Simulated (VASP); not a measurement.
A run of VASP 6.6.1 is set up as follows.

File INCAR:

```
ALGO     = Normal         # electronic algorithm
EDIFF    = 1E-6           # SCF threshold, eV
ENCUT    = 520            # plane-wave cutoff, eV
GGA      = PE             # functional
ISIF     = 2              # what is computed and relaxed
ISMEAR   = 0              # smearing method
LASPH    = T              # aspherical terms in the spheres
LCHARG   = F              # write CHGCAR
LREAL    = F              # projectors in reciprocal space
LWAVE    = F              # write WAVECAR
NBANDS   = 41             # bands
NELM     = 100            # most SCF steps
PREC     = Accurate       # precision mode
SIGMA    = 0.02           # smearing width, eV
```

File KPOINTS:

```
k-points
0
Gamma
  12 12 4
```

Contents of POSCAR:

```
SiGe2
1.0
    3.9978543013      0.0000000000      0.0000000000
   -1.9989271506      3.4622433855      0.0000000000
    0.0000000000      0.0000000000      9.7868586343
Si Ge
2 4
Direct
    0.0000000000      0.0000000000      0.1207318333
    0.0000000000      0.0000000000      0.8792681667
    0.6666666667      0.3333333333      0.2018668898
    0.6666666667      0.3333333333      0.4563328822
    0.3333333333      0.6666666667      0.7981331102
    0.3333333333      0.6666666667      0.5436671178
```

Potentials or basis: VASP PAW PBE potentials, release 64 (Si, Ge_d).

Launch:

```sh
$ cat potpaw_PBE.64/Si/POTCAR potpaw_PBE.64/Ge_d/POTCAR > POTCAR
$ mpirun -np 1 vasp_std > vasp.out
```

(1) Estimate the band gap on the k mesh.

(2) Predict the pressure.

Answers

(1) 0.44 eV (least direct gap 0.56 eV).

(2) -0.1 GPa.

Run time: the PBE single point behind this (6 atoms in its input) took 11 min on one MPI rank of Intel Xeon 8481C. The host was shared with other jobs.
